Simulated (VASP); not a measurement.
# SiNi (P2_13) in VASP: relaxation of the atoms with PBE

Aim: the relaxation of the atoms of SiNi with PBE.

Everything below comes from runs of VASP 6.6.1. Logs are shortened: lines on timing, memory, paths and dates and some standing lists are left out, and cuts for length are marked.

### Step 1. The cell of the first run

The structure is cubic, space group P2_13 (No. 198). Conventional cell: a = 4.379 Å, b = 4.379 Å, c = 4.379 Å, α = 90.00°, β = 90.00°, γ = 90.00°. Si (site symmetry 3) has 7 Ni at 2.30 to 2.37 Å and 6 Si at 2.70 Å within 3.0 Å. Ni (site symmetry 3) has 7 Si at 2.30 to 2.37 Å and 6 Ni at 2.70 Å within 3.0 Å.

### Step 2. Relaxation of the atoms, PBE (10.49 Å³/atom)

INCAR reads:

```
SYSTEM = SiNi
  PREC = Accurate
  ENCUT = 520
  EDIFF = 1E-7
  ISMEAR = 0
  SIGMA = 0.1
  LREAL = .False.
  LASPH = .True.
  NELM = 120
  ALGO = Normal
  ISIF = 2
  LWAVE = .False.
  LCHARG = .False.
  GGA = PE
  IBRION = 2
  NSW = 50
  EDIFFG = -0.01
  GGA_COMPAT = .False.
  NELMIN = 4
```

KPOINTS reads:

```
regular mesh
0
Gamma
  8 8 8
  0 0 0
```

POSCAR reads:

```
SiNi
1.0
    4.3787633226      0.0000000000      0.0000000000
    0.0000000000      4.3787633226      0.0000000000
    0.0000000000      0.0000000000      4.3787633226
Si Ni
4 4
Direct
    0.6531902129      0.1531902129      0.3468097871
    0.1531902129      0.3468097871      0.6531902129
    0.3468097871      0.6531902129      0.1531902129
    0.8468097871      0.8468097871      0.8468097871
    0.3502061501      0.8502061501      0.6497938499
    0.8502061501      0.6497938499      0.3502061501
    0.6497938499      0.3502061501      0.8502061501
    0.1497938499      0.1497938499      0.1497938499
```

Potentials or basis: VASP PAW PBE potentials, release 64 (Si, Ni).

The run is started by

```sh
cat potpaw_PBE.64/Si/POTCAR potpaw_PBE.64/Ni/POTCAR > POTCAR
mpirun -np 1 vasp_std > vasp.out
```

OUTCAR:

```text
SYSTEM = SiNi
   PREC = Accurate
   ENCUT = 520
   EDIFF = 1E-7
   ISMEAR = 0
   LREAL = .False.
   LASPH = .True.
   NELM = 120
   ISIF = 2
   GGA = PE
   IBRION = 2
   NSW = 50
   EDIFFG = -0.01
   NELMIN = 4

 ion  position               nearest neighbor table
   1  0.653  0.153  0.347-   5 2.30   6 2.34   7 2.34   8 2.34   7 2.37   6 2.37   8 2.37   2 2.70
                             4 2.70   3 2.70   3 2.70   2 2.70   4 2.70
   2  0.153  0.347  0.653-   6 2.30   5 2.34   7 2.34   8 2.34   5 2.37   8 2.37   7 2.37   1 2.70
                             3 2.70   3 2.70   4 2.70   1 2.70   4 2.70
   3  0.347  0.653  0.153-   7 2.30   6 2.34   5 2.34   8 2.34   6 2.37   5 2.37   8 2.37   1 2.70
                             2 2.70   2 2.70   1 2.70   4 2.70   4 2.70
   4  0.847  0.847  0.847-   8 2.30   6 2.34   7 2.34   5 2.34   7 2.37   6 2.37   5 2.37   2 2.70
                             3 2.70   1 2.70   1 2.70   2 2.70   3 2.70
   5  0.350  0.850  0.650-   1 2.30   2 2.34   3 2.34   4 2.34   3 2.37   2 2.37   4 2.37   8 2.70
                             8 2.70   6 2.70   7 2.70   7 2.70   6 2.70
   6  0.850  0.650  0.350-   2 2.30   1 2.34   3 2.34   4 2.34   1 2.37   4 2.37   3 2.37   8 2.70
                             5 2.70   7 2.70   8 2.70   7 2.70   5 2.70
   7  0.650  0.350  0.850-   3 2.30   2 2.34   1 2.34   4 2.34   2 2.37   1 2.37   4 2.37   8 2.70
                             5 2.70   6 2.70   6 2.70   5 2.70   8 2.70
   8  0.150  0.150  0.150-   4 2.30   2 2.34   3 2.34   1 2.34   3 2.37   2 2.37   1 2.37   5 2.70
                             6 2.70   7 2.70   5 2.70   6 2.70   7 2.70

  LATTYP: Found a simple cubic cell.
 ALAT       =     4.3787633226

  Lattice vectors:

 A1 = (   4.3787633226,   0.0000000000,   0.0000000000)
 A2 = (   0.0000000000,   4.3787633226,   0.0000000000)
 A3 = (   0.0000000000,   0.0000000000,   4.3787633226)

Analysis of symmetry for initial positions (statically):
=====================================================================
 Subroutine PRICEL returns:
 Original cell was already a primitive cell.

 Routine SETGRP: Setting up the symmetry group for a
 simple cubic supercell.

 Subroutine GETGRP returns: Found 12 space group operations
 (whereof  3 operations were pure point group operations)
 out of a pool of 48 trial point group operations.

The static configuration has the point symmetry C_3 .
 The point group associated with its full space group is T   .

Analysis of symmetry for dynamics (positions and initial velocities):
=====================================================================
 Subroutine PRICEL returns:
 Original cell was already a primitive cell.

 Routine SETGRP: Setting up the symmetry group for a
 simple cubic supercell.

 Subroutine GETGRP returns: Found 12 space group operations
 (whereof  3 operations were pure point group operations)
 out of a pool of 48 trial point group operations.

The dynamic configuration has the point symmetry C_3 .
 The point group associated with its full space group is T   .

 Subroutine INISYM returns: Found 12 space group operations
 (whereof  3 operations are pure point group operations),
 and found     1 'primitive' translations

----------------------------------------------------------------------------------------

                                     Primitive cell

  volume of cell :      83.9565

  direct lattice vectors                    reciprocal lattice vectors
     4.378763323  0.000000000  0.000000000     0.228374983  0.000000000  0.000000000
     0.000000000  4.378763323  0.000000000     0.000000000  0.228374983  0.000000000
     0.000000000  0.000000000  4.378763323     0.000000000  0.000000000  0.228374983

  length of vectors
     4.378763323  4.378763323  4.378763323     0.228374983  0.228374983  0.228374983

  position of ions in fractional coordinates (direct lattice)
     0.653190213  0.153190213  0.346809787
     0.153190213  0.346809787  0.653190213
     0.346809787  0.653190213  0.153190213
     0.846809787  0.846809787  0.846809787
     0.350206150  0.850206150  0.649793850
     0.850206150  0.649793850  0.350206150
     0.649793850  0.350206150  0.850206150
     0.149793850  0.149793850  0.149793850

  ion indices of the primitive-cell ions
   primitive index   ion index
                 1           1
                 2           2
                 3           3
                 4           4
                 5           5
                 6           6
                 7           7
                 8           8

----------------------------------------------------------------------------------------

 KPOINTS: regular mesh

Automatic generation of k-mesh.
 Grid dimensions read from file:
 generate k-points for:    8    8    8

 Generating k-lattice:

  Cartesian coordinates                     Fractional coordinates (reciprocal lattice)
     0.028546873  0.000000000  0.000000000     0.125000000  0.000000000  0.000000000
     0.000000000  0.028546873  0.000000000     0.000000000  0.125000000  0.000000000
     0.000000000  0.000000000  0.028546873     0.000000000  0.000000000  0.125000000

  Length of vectors
     0.028546873  0.028546873  0.028546873

  Shift w.r.t. Gamma in fractional coordinates (k-lattice)
     0.000000000  0.000000000  0.000000000

 Subroutine IBZKPT returns following result:
 ===========================================

 Found     45 irreducible k-points:

 Following reciprocal coordinates:
            Coordinates               Weight
  0.000000  0.000000  0.000000      1.000000
  0.125000  0.000000  0.000000      6.000000
  0.250000  0.000000  0.000000      6.000000
  0.375000  0.000000  0.000000      6.000000
  0.500000  0.000000  0.000000      3.000000
  0.125000  0.125000  0.000000     12.000000
[... 16 lines left out ...]
  0.250000  0.125000  0.125000     24.000000
  0.375000  0.125000  0.125000     24.000000
 [... further k-points ...]
   k-points           NKPTS =     45   k-points in BZ     NKDIM =     45   number of bands    NBANDS=     33
   number of dos      NEDOS =    301   number of ions     NIONS =      8
   total plane-waves  NPLWV =  46656
   dimension x,y,z NGX =    36 NGY =   36 NGZ =   36
   dimension x,y,z NGXF=    72 NGYF=   72 NGZF=   72
   ions per type =               4   4
   NGX,Y,Z   is equivalent  to a cutoff of  13.67, 13.67, 13.67 a.u.
   NGXF,Y,Z  is equivalent  to a cutoff of  27.34, 27.34, 27.34 a.u.
 SYSTEM =  SiNi
   PREC   = accura    normal or accurate (medium, high low for compatibility)
   ISTART =      0    job   : 0-new  1-cont  2-samecut
   ICHARG =      2    charge: 1-file 2-atom 10-const
   ISPIN  =      1    spin polarized calculation?
   LNONCOLLINEAR =      F non collinear calculations
   LSORBIT =      F    spin-orbit coupling
   LASPH  =      T    aspherical Exc in radial PAW
   ENCUT  =  520.0 eV  38.22 Ry    6.18 a.u.   8.14  8.14  8.14*2*pi/ulx,y,z
   NELM   =    120;   NELMIN=  4; NELMDL= -5     # of ELM steps
   EDIFF  = 0.1E-06   stopping-criterion for ELM
   LREAL  =      F    real-space projection
   EDIFFG = -.1E-01   stopping-criterion for IOM
   NSW    =     50    number of steps for IOM
   IBRION =      2    ionic relax: 0-MD 1-quasi-New 2-CG
   NFREE  =      1    steps in history (QN), initial steepest desc. (CG)
   ISIF   =      2    stress and relaxation
   ISYM   =      2    0-nonsym 1-usesym 2-fastsym
   POTIM  = 0.5000    time-step for ionic-motion
   TEBEG  =    0.0;   TEEND  =   0.0 temperature during run
   PSTRESS=    0.0 pullay stress
   NELECT =      56.0000    total number of electrons
   NUPDOWN=      -1.0000    fix difference up-down
   EMIN   =  10.00;   EMAX   =-10.00  energy-range for DOS
   EFERMI =   0.00;   METHOD = LEGACY
   ISMEAR =     0;   SIGMA  =   0.10  broadening in eV -4-tet -1-fermi 0-gaus
   EFERMI_NEDOS =   21; number of points for ismear=-14 and -15
   IALGO  =     38    algorithm
   IMIX   =      4    mixing-type and parameters
     AMIX     =   0.40;   BMIX     =  1.00
     AMIX_MAG =   1.60;   BMIX_MAG =  1.00
  volume/ion in A,a.u.               =      10.49        70.82
  Fermi-wavevector in a.u.,A,eV,Ry     =   1.430384  2.703034 27.837505  2.045999
  Thomas-Fermi vector in A             =   2.550235
   LORBIT       =      0    0 simple, 1 ext, 2 COOP (PROOUT), +10 PAW based schemes
   GGA     = PE    functional components
   LHFCALC =     F    Hartree Fock is set to
   AEXX    =    0.0000 exact exchange contribution
   IVDW    =     0    specifies the selected vdW correction
   LEPSILON=     F    determine dielectric tensor
   LRPA    =     F    only Hartree local field effects (RPA)
 conjugate gradient relaxation of ions
 non-spin polarized calculation
 Gauss-broadening in eV      SIGMA  =   0.10
  energy-cutoff  :      520.00
  volume of cell :       83.96
 maximum number of plane-waves:      2301
 NGX is ok and might be reduce to    36

--------------------------------------- Ionic step        1  -------------------------------------------

 number of electron      56.0000004 magnetization

 Free energy of the ion-electron system (eV)
  ---------------------------------------------------
  ext. energy  EPLUGINS =         0.00000000
  ---------------------------------------------------
  free energy    TOTEN  =       -46.33312010 eV

  energy without entropy =      -46.32232054  energy(sigma->0) =      -46.32772032

------------------------ aborting loop because EDIFF is reached ----------------------------------------

  FORCE on cell =-STRESS in cart. coord.  units (eV):
  Direction    XX          YY          ZZ          XY          YZ          ZX
  --------------------------------------------------------------------------------------
  -------------------------------------------------------------------------------------
  Total       11.1509339     11.1509339     11.1509339      0.0000000      0.0000000     -0.0000000
  in kB      212.7979343    212.7979343    212.7979343      0.0000000      0.0000000     -0.0000000
  external PRESSURE =     212.7979343 kB  Pullay stress =       0.0000000 kB
[... 69 lines left out ...]
  energy  without entropy=      -46.3224566297  energy(sigma->0) =      -46.32785321

--------------------------------------- Ionic step        3  -------------------------------------------

 number of electron      56.0000006 magnetization

 Free energy of the ion-electron system (eV)
  ---------------------------------------------------
  ext. energy  EPLUGINS =         0.00000000
  ---------------------------------------------------
  free energy    TOTEN  =       -46.33328664 eV

  energy without entropy =      -46.32249905  energy(sigma->0) =      -46.32789285

 E-fermi :  13.3787     XC(G=0): -12.9929

 val. band max:       13.3516515634   @ k =  -0.1250   0.3750   0.0000
 cond. band min:      13.4082096670   @ k =   0.2500   0.2500   0.0000
 fundamental gap:      0.0565581036
 Fermi energy:        13.3786653313

 k-point     1 :       0.0000    0.0000    0.0000
  band No.  band energies     occupation
      1      -1.7161      2.00000
      2       3.9973      2.00000
      3       3.9973      2.00000
      4       3.9973      2.00000
      5       6.5065      2.00000
      6       6.5065      2.00000
[... 853 lines left out ...]
     32      15.1391      0.00000
     33      15.6705      0.00000

 [... further k-points ...]

------------------------ aborting loop because EDIFF is reached ----------------------------------------

  FORCE on cell =-STRESS in cart. coord.  units (eV):
  Direction    XX          YY          ZZ          XY          YZ          ZX
  --------------------------------------------------------------------------------------
  -------------------------------------------------------------------------------------
  Total       11.1391843     11.1391843     11.1391843     -0.0000000     -0.0000000     -0.0000000
  in kB      212.5737131    212.5737131    212.5737131     -0.0000000     -0.0000000     -0.0000000
  external PRESSURE =     212.5737131 kB  Pullay stress =       0.0000000 kB
[... 23 lines left out ...]
  FREE ENERGIE OF THE ION-ELECTRON SYSTEM (eV)
  ---------------------------------------------------
  free  energy   TOTEN  =       -46.3332866411 eV

  energy  without entropy=      -46.3224990539  energy(sigma->0) =      -46.32789285

 reached required accuracy - stopping structural energy minimisation
```

It took 5.7 min on 1 thread of Oxide Virtual Turin-like, shared host; peak memory 0.23 GiB.

What came out:

```yaml
Free_energy: -46.3333 eV
Energy_gained_by_relaxing: 0.0 meV/atom
Ionic_steps: 3
Pressure_after_relaxing: 21.3 GPa
Largest_force_after_relaxing: 0.006 eV/Å
Band_gap_on_the_k_mesh: zero (bands 28 and 29 overlap by 1.33 eV)
```

Forces in eV/Å, atoms in the order of the input:
```
Si   0.003  0.003 -0.003
Si   0.003 -0.003  0.003
Si  -0.003  0.003  0.003
Si  -0.003 -0.003 -0.003
Ni  -0.003 -0.003  0.003
Ni  -0.003  0.003 -0.003
Ni   0.003 -0.003 -0.003
Ni   0.003  0.003  0.003
```

Step by step:
```
step  energy change (eV)  largest force (eV/Å)  pressure (GPa)
   1              0.0000                0.0227           21.28
   2             -0.0001                0.0125           21.27
   3             -0.0002                0.0058           21.26
```

Final structure:
```
Si Ni
1.0
     4.37876    0.00000    0.00000
     0.00000    4.37876    0.00000
     0.00000    0.00000    4.37876
Si Ni
4 4
Direct
  0.65292 0.15292 0.34708
  0.15292 0.34708 0.65292
  0.34708 0.65292 0.15292
  0.84708 0.84708 0.84708
  0.34997 0.84997 0.65003
  0.84997 0.65003 0.34997
  0.65003 0.34997 0.84997
  0.15003 0.15003 0.15003
```

Spin polarisation is off, so any magnetic state and its effect on volume and gap are missing.

The gap in the log of VASP goes by the Fermi energy; the results here count the filled bands.